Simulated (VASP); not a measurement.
Here is a VASP 6.6.1 calculation.

File INCAR:

```
PREC = Accurate
ENCUT = 520
EDIFF = 1E-6
ISMEAR = 0
SIGMA = 0.15
LREAL = F
LASPH = T
NELM = 80
ALGO = Fast
ISIF = 2
LWAVE = F
LCHARG = F
GGA = PS
NBANDS = 18
```

The input KPOINTS:

```
Automatic mesh
0
Gamma
  24 24 12
```

POSCAR

```
Cu
1.0
    2.5340966698      0.0000000000      0.0000000000
   -1.2670483349      2.1945920917      0.0000000000
    0.0000000000      0.0000000000      4.1125710000
Cu
2
Direct
    0.0532305142      0.4616171717      0.2500000000
    0.6666666667      0.3333333333      0.7500000000
```

Potentials or basis: VASP PAW PBE potentials, release 64 (Cu).

The run is started by

```bash
$ cat potpaw_PBE.64/Cu/POTCAR > POTCAR
$ mpirun -np 1 vasp_std > vasp.out
```

(1) Predict the largest force.

(2) What does it give for the band gap on the k mesh?

Answers

(1) 1.320 eV/Å.

(2) zero (bands 11 and 12 overlap by 6.11 eV).

Caveat: the cell differs from its parent crystal (atom 1 (Cu) moved by (-0.450, -0.450) A along x and y); the PAW data sets were made with another functional, which shifts forces and pressure a little.

Timing: the PBEsol single point behind this (2 atoms in its input) took 21 min on one MPI rank of Intel Xeon 8259CL. The host was shared, so the time is rough.
